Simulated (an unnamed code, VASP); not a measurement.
**Ti3Se: VASP beside the unnamed code**

```
Se Ti
1.0
     3.19745    0.00000    0.00000
    -1.59872    2.76907    0.00000
     0.00000    0.00000    7.94275
Se Ti
1 3
Direct
  0.00000 0.00000 0.00000
  0.66667 0.33333 0.50000
  0.33333 0.66667 0.77290
  0.33333 0.66667 0.22710
```

Alike in both runs: task single point; functional PBEsol; k mesh 6 × 6 × 2; occupations fermi-dirac, width 0.03 eV; no spin polarisation.

|  | VASP | unnamed code |
| --- | --- | --- |
| version | VASP 6.6.1 | unnamed code |
| potentials or method | VASP PAW PBE potentials, release 64 (Se, Ti_sv), cutoff 520 eV | all-electron LAPW, scalar-relativistic |

|  | VASP | unnamed code | unnamed code less VASP |
| --- | --- | --- | --- |
| gap on the k mesh at the Fermi level (eV) | none | none | - |
| pressure (GPa) | -4.3 | -4.5 | -0.15 |
| traceless stress, the component that is largest in VASP (GPa) | -0.54 | -0.53 | +0.002 |
| rms of the force components (eV/Å) | 0.041 | 0.051 | +0.0109 |

VASP's potentials were made for PBE, not for PBEsol. Atom by atom the forces differ by 0.011 eV/Å (rms over components). A gap of «none» marks a metal or a gap that the smearing closes. The unnamed code ran all-electron here, and VASP with PAW potentials.

The k mesh is coarse, so the values compare programs but aren't converged. Noted on the unnamed code's run: the k mesh is thin for a metal, which can move the energy by tens of meV per atom.

Cost of the runs:

|  | VASP | unnamed code |
| --- | --- | --- |
| wall time | not given | 10 s |
| run on | 1 core | 2 threads |
| processor | Intel Xeon Platinum 8488C (Sapphire Rapids) | Arm Neoverse V1 |
| launch command | `mpirun -np 1 vasp_std > vasp.out` | `dft run input.yaml --threads 2 --pin off --max-ram 8192MiB --backend cpu --events-out ev --progress --plain --runs-dir out` |

Each time is that of a single run on a shared host, so it is rough. A time includes anything else that the run computed. The unnamed code was a development build. These times show the scale of the cost.
